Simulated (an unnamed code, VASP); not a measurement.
## B5P4 in VASP and in the unnamed code

```
B P
1.0
     3.19624    0.00000    0.00000
     0.00000    3.19624    0.00000
     0.00000    0.00000   24.04035
B P
5 4
Direct
  0.50000 0.50000 0.31897
  0.00000 0.00000 0.40651
  0.50000 0.50000 0.50000
  0.00000 0.00000 0.59349
  0.50000 0.50000 0.68103
  0.50000 0.00000 0.35823
  0.00000 0.50000 0.45287
  0.50000 0.00000 0.54713
  0.00000 0.50000 0.64177
```

Alike in both runs: functional PBEsol; k mesh 8 × 8 × 1; occupations gaussian, width 0.05 eV; no spin polarisation.

The unnamed code relaxed the structure, and its values are those at the end. VASP's run is a single point on that final structure, the one shown.

|  | VASP | unnamed code |
| --- | --- | --- |
| version | VASP 6.6.1 | unnamed code |
| potentials or method | VASP PAW PBE potentials, release 64 (B, P) | scalar-relativistic, plane waves, PAW |
| plane-wave cutoff (eV) | 520 | 420 |
| valence electrons in the cell | 35 | 35 |

The unnamed code gave:

```
gap on the k mesh at the Fermi level (eV) : none
rms of the force components (eV/Å)        : 0.001
```

Task: What did VASP give for the same quantities?

Result: gap on the k mesh at the Fermi level (eV): none; rms of the force components (eV/Å): 0.003.

VASP's potentials were made for PBE, not for PBEsol. A gap of «none» marks a metal or a gap that the smearing closes.

Cost of the runs:

- unnamed code: 87 s of wall time on 1 thread of an Arm Neoverse V2, started by `dft run input.yaml --threads 1 --pin off --max-ram 2560MiB --backend cpu --events-out ev --progress --plain --runs-dir out`.

Each run was timed once on a shared host, so it is rough. The unnamed code's time covers its whole relaxation, of 5 steps. The unnamed code was a development build. These times show the scale of the cost.
